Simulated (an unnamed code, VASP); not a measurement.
# One calculation of B2Pt, two programs

The input INCAR:

```
SYSTEM = B2Pt
PREC = Accurate
ENCUT = 520
EDIFF = 1E-7
ISMEAR = 0
SIGMA = 0.1
LREAL = .FALSE.
LASPH = .TRUE.
NELM = 100
ALGO = Normal
ISIF = 2
LWAVE = .FALSE.
LCHARG = .FALSE.
LDIPOL = .TRUE.
IDIPOL = 3
DIPOL = 0.5 0.5 0.493
GGA = PE
NBANDS = 15
```

KPOINTS

```
regular mesh
0
G
  6 6 1
  0 0 0
```

Contents of POSCAR:

```
B2Pt
1.0
    3.2376642800      0.0000000000      0.0000000000
   -1.6188321400      2.8038995200      0.0000000000
    0.0000000000      0.0000000000     15.0000000000
B Pt
2 1
Direct
    0.3333333300      0.6666666700      0.4795731000
    0.6666666700      0.3333333300      0.4795731000
    0.0000000000      0.0000000000      0.5204269000
```

Input for the unnamed code:

```yaml
crystal:
  lattice:
    - [3.23766428, 0.0, 0.0]
    - [-1.61883214, 2.80389952, 0.0]
    - [0.0, 0.0, 15.0]
  atoms:
    - { symbol: B, position: [0.33333333, 0.66666667, 0.4795731] }
    - { symbol: B, position: [0.66666667, 0.33333333, 0.4795731] }
    - { symbol: Pt, position: [0.0, 0.0, 0.5204269] }
  periodic: [true, true, false]
basis:
  ecutwfc: 420
kpoints:
  mp_grid: { grid: [6, 6, 1] }
hamiltonian:
  xc: pbe
scf:
  occupations: { method: gaussian, width: 0.1 }
  lower_state_search: "off"
output:
  forces: true
  stress: true
  eigenvalues: true
```

Change from the starting cell: species swapped into a sheet of the MB2-top type.

Alike in both runs: task single point; functional PBE; k mesh 6 × 6 × 1; occupations gaussian, width 0.1 eV; no spin polarisation.

|  | VASP | unnamed code |
| --- | --- | --- |
| version | VASP 6.6.1 | unnamed code |
| potentials or method | VASP PAW PBE potentials, release 64 (B, Pt), cutoff 520 eV | scalar-relativistic, plane waves, PAW |
| valence electrons in the cell | 16 | 24 |

|  | VASP | unnamed code | unnamed code less VASP |
| --- | --- | --- | --- |
| gap on the k mesh at the Fermi level (eV) | none | none | - |
| rms of the force components (eV/Å) | 1.419 | 1.423 | +0.0033 |

Atom by atom the forces differ by 0.003 eV/Å (rms over components). A gap of «none» marks a metal or a gap that the smearing closes. VASP's potentials hold 16 valence electrons a cell and the unnamed code's 24, so a difference there can come from the potentials and not from the codes. The unnamed code's warnings: slab cell height set.

The k mesh is coarse, so the values compare programs but aren't converged. Spin-orbit coupling is off throughout.

Time and hardware:

- unnamed code: 3.9 s of wall time on 1 thread of an Arm Neoverse V1, started by `dft run input.yaml --threads 1 --pin off --max-ram 2048MiB --backend cpu --events-out ev --progress --plain --runs-dir out`.

Each time is that of a single run on a host shared with other jobs, which can slow it. A time includes anything else that the run computed. The unnamed code was a development build. These times show the scale of the cost.
